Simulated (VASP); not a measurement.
Here is a VASP 6.6.1 calculation.

The input INCAR:

```
ALGO = Normal
EDIFF = 1E-7
EDIFFG = -0.01
ENCUT = 600
GGA_COMPAT = F
IBRION = 2
ISIF = 8
ISMEAR = -1
LASPH = T
LCHARG = F
LREAL = F
LWAVE = F
NELM = 120
NELMIN = 4
NSW = 60
PREC = Accurate
SIGMA = 0.05
```

KPOINTS

```
k-points
0
Gamma
  7 7 7
```

File POSCAR:

```
ZrOs
1.0
    3.2630000000      0.0000000000      0.0000000000
    0.0000000000      3.2630000000      0.0000000000
    0.0000000000      0.0000000000      3.2630000000
Zr Os
1 1
Direct
    0.5000000000      0.5000000000      0.5000000000
    0.0000000000      0.0000000000      0.0000000000
```

Potentials or basis: VASP PAW LDA potentials, release 64 (Zr_sv, Os).

Launch:

```console
$ cat potpaw_LDA.64/Zr_sv/POTCAR potpaw_LDA.64/Os/POTCAR > POTCAR
$ mpirun -np 1 vasp_std > vasp.out
```

(1) Estimate the relaxed volume.

(2) Predict the relaxed cell.

(3) What does it give for the space group after relaxing (to 0.1 Å)?

Results:

(1) 16.88 Å³/atom.

(2) a = 3.232 Å, b = 3.232 Å, c = 3.232 Å, α = 90.00°, β = 90.00°, γ = 90.00°.

(3) Pm-3m (No. 221).

Time and hardware: the LDA cell relaxation behind this (2 atoms in its input) needed 33 s of wall time on one MPI rank of Intel Xeon 8481C. The host was shared with other jobs.
